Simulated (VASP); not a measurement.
# AlN in VASP: further runs, part 2 of 2

VASP 6.6.1. Earlier steps stand in the parts before.

## (3) Single point, PBE+D3(BJ) (layers slid over each other)

The input, INCAR:

```
PREC = Accurate ; ENCUT = 520
EDIFF = 1E-6 ; ISMEAR = 0
SIGMA = 0.05 ; LREAL = False
LASPH = True ; NELM = 120
ALGO = Normal ; ISIF = 2
LWAVE = False ; LCHARG = False
LDIPOL = True ; IDIPOL = 3
DIPOL = 0.5 0.5 0.391 ; GGA = PE
IVDW = 12 ; NBANDS = 16
GGA_COMPAT = False ; NELMDL = -8
```

The input, KPOINTS:

```
regular mesh
0
Gamma
  9 9 1
```

The input, POSCAR:

```
AlN
1.0
    3.1210849907      0.0000000000      0.0000000000
   -1.5605424954      2.7029388893      0.0000000000
    0.0000000000      0.0000000000     17.5000000000
Al N
2 2
Direct
    0.3333333333      0.6666666667      0.2571428571
    0.6666666667      0.3333333333      0.5257142857
    0.6666666667      0.3333333333      0.2571428571
    0.3333333333      0.6666666667      0.5257142857
```

Potentials or basis: VASP PAW PBE potentials, release 64 (Al, N).

Started as:

```
$ cat potpaw_PBE.64/Al/POTCAR potpaw_PBE.64/N/POTCAR > POTCAR
$ mpirun -np 1 vasp_std > vasp.out
```

OUTCAR:

```text
PREC = Accurate
   ENCUT = 520
   EDIFF = 1E-6
   ISMEAR = 0
   LREAL = False
   LASPH = True
   NELM = 120
   ISIF = 2
   GGA = PE
   IVDW = 12
   NELMDL = -8
 IVDW          = 12

 ion  position               nearest neighbor table
   1  0.333  0.667  0.257-   3 1.80   3 1.80   3 1.80
   2  0.667  0.333  0.526-   4 1.80   4 1.80   4 1.80
   3  0.667  0.333  0.257-   1 1.80   1 1.80   1 1.80
   4  0.333  0.667  0.526-   2 1.80   2 1.80   2 1.80

  LATTYP: Found a hexagonal cell.
 ALAT       =     3.1210849907
 C/A-ratio  =     5.6070244970

  Lattice vectors:

 A1 = (   3.1210849907,   0.0000000000,   0.0000000000)
 A2 = (  -1.5605424954,   2.7029388893,   0.0000000000)
 A3 = (   0.0000000000,   0.0000000000,  17.5000000000)

Analysis of symmetry for initial positions (statically):
=====================================================================
 Subroutine PRICEL returns:
 Original cell was already a primitive cell.

 Routine SETGRP: Setting up the symmetry group for a
 hexagonal supercell.

 Subroutine GETGRP returns: Found 12 space group operations
 (whereof  6 operations were pure point group operations)
 out of a pool of 24 trial point group operations.

The static configuration has the point symmetry C_3v.
 The point group associated with its full space group is D_3d.

Analysis of symmetry for dynamics (positions and initial velocities):
=====================================================================
 Subroutine PRICEL returns:
 Original cell was already a primitive cell.

 Routine SETGRP: Setting up the symmetry group for a
 hexagonal supercell.

 Subroutine GETGRP returns: Found 12 space group operations
 (whereof  6 operations were pure point group operations)
 out of a pool of 24 trial point group operations.

The dynamic configuration has the point symmetry C_3v.
 The point group associated with its full space group is D_3d.

 Subroutine INISYM returns: Found 12 space group operations
 (whereof  6 operations are pure point group operations),
 and found     1 'primitive' translations

----------------------------------------------------------------------------------------

                                     Primitive cell

  volume of cell :     147.6318

  direct lattice vectors                    reciprocal lattice vectors
     3.121084991  0.000000000  0.000000000     0.320401400  0.184983834  0.000000000
    -1.560542495  2.702938889  0.000000000     0.000000000  0.369967669  0.000000000
     0.000000000  0.000000000 17.500000000     0.000000000  0.000000000  0.057142857

  length of vectors
     3.121084991  3.121084991 17.500000000     0.369967669  0.369967669  0.057142857

  position of ions in fractional coordinates (direct lattice)
     0.333333333  0.666666667  0.257142857
     0.666666667  0.333333333  0.525714286
     0.666666667  0.333333333  0.257142857
     0.333333333  0.666666667  0.525714286

  ion indices of the primitive-cell ions
   primitive index   ion index
                 1           1
                 2           2
                 3           3
                 4           4

----------------------------------------------------------------------------------------

 KPOINTS: regular mesh
[... 37 lines left out ...]
   k-points           NKPTS =     12   k-points in BZ     NKDIM =     12   number of bands    NBANDS=     16
   number of dos      NEDOS =    301   number of ions     NIONS =      4
   total plane-waves  NPLWV =  80640
   dimension x,y,z NGX =    24 NGY =   24 NGZ =  140
   dimension x,y,z NGXF=    48 NGYF=   48 NGZF=  280
   ions per type =               2   2
   NGX,Y,Z   is equivalent  to a cutoff of  12.78, 12.78, 13.30 a.u.
   NGXF,Y,Z  is equivalent  to a cutoff of  25.57, 25.57, 26.60 a.u.
 SYSTEM =  unknown system
   PREC   = accura    normal or accurate (medium, high low for compatibility)
   ISTART =      0    job   : 0-new  1-cont  2-samecut
   ICHARG =      2    charge: 1-file 2-atom 10-const
   ISPIN  =      1    spin polarized calculation?
   LNONCOLLINEAR =      F non collinear calculations
   LSORBIT =      F    spin-orbit coupling
   LASPH  =      T    aspherical Exc in radial PAW
   ENCUT  =  520.0 eV  38.22 Ry    6.18 a.u.   5.80  5.80 32.54*2*pi/ulx,y,z
   NELM   =    120;   NELMIN=  2; NELMDL= -8     # of ELM steps
   EDIFF  = 0.1E-05   stopping-criterion for ELM
   LREAL  =      F    real-space projection
   EDIFFG = 0.1E-04   stopping-criterion for IOM
   NSW    =      0    number of steps for IOM
   IBRION =     -1    ionic relax: 0-MD 1-quasi-New 2-CG
   NFREE  =      0    steps in history (QN), initial steepest desc. (CG)
   ISIF   =      2    stress and relaxation
   ISYM   =      2    0-nonsym 1-usesym 2-fastsym
   POTIM  = 0.5000    time-step for ionic-motion
   TEBEG  =    0.0;   TEEND  =   0.0 temperature during run
   PSTRESS=    0.0 pullay stress
   NELECT =      16.0000    total number of electrons
   NUPDOWN=      -1.0000    fix difference up-down
   EMIN   =  10.00;   EMAX   =-10.00  energy-range for DOS
   EFERMI =   0.00;   METHOD = LEGACY
   ISMEAR =     0;   SIGMA  =   0.05  broadening in eV -4-tet -1-fermi 0-gaus
   EFERMI_NEDOS =   21; number of points for ismear=-14 and -15
   IALGO  =     38    algorithm
   IMIX   =      4    mixing-type and parameters
     AMIX     =   0.40;   BMIX     =  1.00
     AMIX_MAG =   1.60;   BMIX_MAG =  1.00
  volume/ion in A,a.u.               =      36.91       249.07
  Fermi-wavevector in a.u.,A,eV,Ry     =   0.780527  1.474983  8.288984  0.609223
  Thomas-Fermi vector in A             =   1.883857
   LORBIT       =      0    0 simple, 1 ext, 2 COOP (PROOUT), +10 PAW based schemes
   GGA     = PE    functional components
   LHFCALC =     F    Hartree Fock is set to
   AEXX    =    0.0000 exact exchange contribution
   IVDW    =    12    specifies the selected vdW correction
   LEPSILON=     F    determine dielectric tensor
   LRPA    =     F    only Hartree local field effects (RPA)
 non-spin polarized calculation
 Gauss-broadening in eV      SIGMA  =   0.05
  energy-cutoff  :      520.00
  volume of cell :      147.63
 maximum number of plane-waves:      4006
 NGX is ok and might be reduce to    24
   NGX = 11   NGY = 11   NGZ = 65

 dipolmoment           0.000000      0.000000      0.000135 electrons x Angstroem

 number of electron      15.9999999 magnetization

 dipolmoment           0.000000      0.000000     -0.000002 electrons x Angstroem

 Free energy of the ion-electron system (eV)
  ---------------------------------------------------
  ext. energy  EPLUGINS =         0.00000000
  ---------------------------------------------------
  free energy    TOTEN  =       -27.75122734 eV

  energy without entropy =      -27.75122734  energy(sigma->0) =      -27.75122734

 E-fermi :  -1.8105     XC(G=0):  -4.3843

 val. band max:       -2.0985765996   @ k =   0.3333   0.3333   0.0000
 cond. band min:       0.4778268414   @ k =   0.0000   0.0000   0.0000
 fundamental gap:      2.5764034409
 Fermi energy:        -1.8105490775

 k-point     1 :       0.0000    0.0000    0.0000
  band No.  band energies     occupation
      1     -15.7991      2.00000
      2     -15.7861      2.00000
      3      -4.5369      2.00000
      4      -4.1939      2.00000
      5      -2.8049      2.00000
      6      -2.8049      2.00000
[... 205 lines left out ...]
      3      -5.9292      2.00000
      4      -5.9292      2.00000
      5      -5.7164      2.00000
      6      -5.6969      2.00000
[... 8 lines left out ...]
     15       6.9450      0.00000
     16       7.6570      0.00000

------------------------ aborting loop because EDIFF is reached ----------------------------------------

 vacuum level on the upper side and lower side of the slab       (xc-potential included)        -0.152        -0.153

 Edisp (eV)   -0.44457

 E8    (eV) :    -0.1759

  FORCE on cell =-STRESS in cart. coord.  units (eV):
  Direction    XX          YY          ZZ          XY          YZ          ZX
  --------------------------------------------------------------------------------------
  -------------------------------------------------------------------------------------
  Total      -0.06544    -0.06544    -0.40807     0.00000     0.00000    -0.00000
  in kB      -0.71015    -0.71015    -4.42864     0.00000     0.00000    -0.00000
  external pressure =       -1.95 kB  Pullay stress =        0.00 kB

 VOLUME and BASIS-vectors are now :
 -----------------------------------------------------------------------------
  energy-cutoff  :      520.00
  volume of cell :      147.63
      direct lattice vectors                 reciprocal lattice vectors
     3.121084991  0.000000000  0.000000000     0.320401400  0.184983834  0.000000000
    -1.560542495  2.702938889  0.000000000     0.000000000  0.369967669  0.000000000
     0.000000000  0.000000000 17.500000000     0.000000000  0.000000000  0.057142857

 POSITION                                       TOTAL-FORCE (eV/Angst)
 -----------------------------------------------------------------------------------
     -0.00000      1.80196      4.50000        -0.000000      0.000000      0.072121
      1.56054      0.90098      9.20000         0.000000      0.000000     -0.072121
      1.56054      0.90098      4.50000         0.000000      0.000000      0.007683
     -0.00000      1.80196      9.20000         0.000000      0.000000     -0.007683
 -----------------------------------------------------------------------------------
    total drift:                               -0.000000     -0.000000     -0.000026

  FREE ENERGIE OF THE ION-ELECTRON SYSTEM (eV)
  ---------------------------------------------------
  free  energy   TOTEN  =       -28.1957967751 eV

  energy  without entropy=      -28.1957967751  energy(sigma->0) =      -28.19579678

 vacuum level on the upper side and lower side of the slab         3.199         3.201
```

OSZICAR:

```text
N       E                     dE             d eps       ncg     rms          rms(c)
DAV:   1     0.964510575321E+02    0.96451E+02   -0.56857E+03   384   0.752E+02
DAV:   2    -0.206552776486E+02   -0.11711E+03   -0.10504E+03   632   0.168E+02
DAV:   3    -0.352002093671E+02   -0.14545E+02   -0.14406E+02   472   0.679E+01
[... 14 lines left out ...]
DAV:  18    -0.277508823657E+02   -0.63385E-03   -0.89389E-05   448   0.431E-02    0.168E-02
DAV:  19    -0.277511451591E+02   -0.26279E-03   -0.30461E-05   448   0.263E-02    0.692E-03
DAV:  20    -0.277512035419E+02   -0.58383E-04   -0.35177E-06   432   0.883E-03    0.160E-03
DAV:  21    -0.277512268961E+02   -0.23354E-04   -0.22061E-06   424   0.641E-03    0.165E-03
DAV:  22    -0.277512273374E+02   -0.44123E-06   -0.24456E-07   400   0.329E-03
   1 F= -.28195797E+02 E0= -.28195797E+02  d E =-.539395E-17
```

It took 33 s on 1 thread of Intel Xeon 8481C, shared host; peak memory 0.27 GiB.

Results:

* Free energy: -28.1958 eV
* Largest force: 0.072 eV/Å
* Band gap on the k mesh: 2.58 eV (least direct gap 3.28 eV)
* Dispersion energy per atom: -0.111 eV

Forces on the atoms (eV/Å):
```
Al   0.000  0.000  0.072
Al   0.000  0.000 -0.072
N    0.000  0.000  0.008
N    0.000  0.000 -0.008
```

Caveat: the cell differs from its parent crystal (layers slid over each other).

## (4) Single point, PBE+D3(BJ) (layers slid over each other)

The input, INCAR:

```
SYSTEM = AlN
PREC = Accurate
ENCUT = 520
EDIFF = 1E-6
ISMEAR = 0
SIGMA = 0.05
LREAL = .False.
LASPH = .True.
NELM = 120
ALGO = Normal
ISIF = 2
LWAVE = .False.
LCHARG = .False.
LDIPOL = .True.
IDIPOL = 3
DIPOL = 0.5 0.5 0.380
GGA = PE
IVDW = 12
NBANDS = 16
GGA_COMPAT = .False.
NELMDL = -8
```

The input, KPOINTS:

```
regular mesh
0
Gamma
  9 9 1
  0 0 0
```

The input, POSCAR:

```
AlN
1.0
    3.1210849907      0.0000000000      0.0000000000
   -1.5605424954      2.7029388893      0.0000000000
    0.0000000000      0.0000000000     17.5000000000
Al N
2 2
Direct
    0.3333333333      0.6666666667      0.2571428571
    0.6666666667      0.3333333333      0.5028571429
    0.6666666667      0.3333333333      0.2571428571
    0.3333333333      0.6666666667      0.5028571429
```

Potentials or basis: VASP PAW PBE potentials, release 64 (Al, N).

Started as:

```
$ cat potpaw_PBE.64/Al/POTCAR potpaw_PBE.64/N/POTCAR > POTCAR
$ mpirun -np 1 vasp_std > vasp.out
```

OUTCAR:

```text
SYSTEM = AlN
   PREC = Accurate
   ENCUT = 520
   EDIFF = 1E-6
   ISMEAR = 0
   LREAL = .False.
   LASPH = .True.
   NELM = 120
   ISIF = 2
   GGA = PE
   IVDW = 12
   NELMDL = -8
 IVDW          = 12

 ion  position               nearest neighbor table
   1  0.333  0.667  0.257-   3 1.80   3 1.80   3 1.80
   2  0.667  0.333  0.503-   4 1.80   4 1.80   4 1.80
   3  0.667  0.333  0.257-   1 1.80   1 1.80   1 1.80
   4  0.333  0.667  0.503-   2 1.80   2 1.80   2 1.80

  LATTYP: Found a hexagonal cell.
 ALAT       =     3.1210849907
 C/A-ratio  =     5.6070244970

  Lattice vectors:

 A1 = (   3.1210849907,   0.0000000000,   0.0000000000)
 A2 = (  -1.5605424954,   2.7029388893,   0.0000000000)
 A3 = (   0.0000000000,   0.0000000000,  17.5000000000)

Analysis of symmetry for initial positions (statically):
=====================================================================
 Subroutine PRICEL returns:
 Original cell was already a primitive cell.

 Routine SETGRP: Setting up the symmetry group for a
 hexagonal supercell.

 Subroutine GETGRP returns: Found 12 space group operations
[... 170 lines left out ...]
 k-point     1 :       0.0000    0.0000    0.0000
  band No.  band energies     occupation
      1     -15.8110      2.00000
      2     -15.7809      2.00000
      3      -4.6470      2.00000
      4      -4.0982      2.00000
      5      -2.8093      2.00000
      6      -2.8093      2.00000
[... 205 lines left out ...]
      3      -5.9316      2.00000
      4      -5.9316      2.00000
      5      -5.7301      2.00000
      6      -5.6884      2.00000
[... 8 lines left out ...]
     15       6.9293      0.00000
     16       7.9321      0.00000

------------------------ aborting loop because EDIFF is reached ----------------------------------------

 vacuum level on the upper side and lower side of the slab       (xc-potential included)        -0.112        -0.112

 Edisp (eV)   -0.47001

 E8    (eV) :    -0.1869

  FORCE on cell =-STRESS in cart. coord.  units (eV):
  Direction    XX          YY          ZZ          XY          YZ          ZX
  --------------------------------------------------------------------------------------
  -------------------------------------------------------------------------------------
  Total      -0.04595    -0.04595    -0.57170     0.00000     0.00000    -0.00000
  in kB      -0.49862    -0.49862    -6.20436     0.00000     0.00000    -0.00000
  external pressure =       -2.40 kB  Pullay stress =        0.00 kB

 VOLUME and BASIS-vectors are now :
 -----------------------------------------------------------------------------
  energy-cutoff  :      520.00
  volume of cell :      147.63
      direct lattice vectors                 reciprocal lattice vectors
     3.121084991  0.000000000  0.000000000     0.320401400  0.184983834  0.000000000
    -1.560542495  2.702938889  0.000000000     0.000000000  0.369967669  0.000000000
     0.000000000  0.000000000 17.500000000     0.000000000  0.000000000  0.057142857

 POSITION                                       TOTAL-FORCE (eV/Angst)
 -----------------------------------------------------------------------------------
     -0.00000      1.80196      4.50000        -0.000000      0.000000      0.119771
      1.56054      0.90098      8.80000         0.000000     -0.000000     -0.119771
      1.56054      0.90098      4.50000         0.000000     -0.000000      0.005723
     -0.00000      1.80196      8.80000         0.000000      0.000000     -0.005723
 -----------------------------------------------------------------------------------
    total drift:                                0.000000      0.000000     -0.000019

  FREE ENERGIE OF THE ION-ELECTRON SYSTEM (eV)
  ---------------------------------------------------
  free  energy   TOTEN  =       -28.2361346809 eV

  energy  without entropy=      -28.2361346809  energy(sigma->0) =      -28.23613468

 vacuum level on the upper side and lower side of the slab         3.129         3.131
```

Run time: 24 s. Hardware: 1 thread of Intel Xeon 8481C, shared host; peak memory 0.27 GiB.

What came out:

```yaml
Free_energy: -28.2361 eV
Largest_force: 0.120 eV/Å
Band_gap_on_the_k_mesh: 2.56 eV (least direct gap 3.26 eV)
Dispersion_energy_per_atom: -0.118 eV
```

Forces in eV/Å, atoms in the order of the input:
```
Al   0.000  0.000  0.120
Al   0.000  0.000 -0.120
N    0.000  0.000  0.006
N    0.000  0.000 -0.006
```

Caveat: the cell differs from its parent crystal (layers slid over each other).

## (5) The runs side by side

```tsv
cell	gap on the mesh (eV)	largest force (eV/Å)
as given, atomic positions A	2.30	0.06
as given, atomic positions B	2.58	0.07
as given, atomic positions C	2.56	0.12
```

Alike in all rows: task single point; level PBE+D3(BJ); potentials or basis VASP PAW PBE potentials, release 64 (Al, N); no spin polarisation; k mesh 9 × 9 × 1; cutoff (eV) 520; smearing gaussian 0.05 eV.

Total energies depend on the potentials used, so only differences within one code and one set of settings carry meaning.
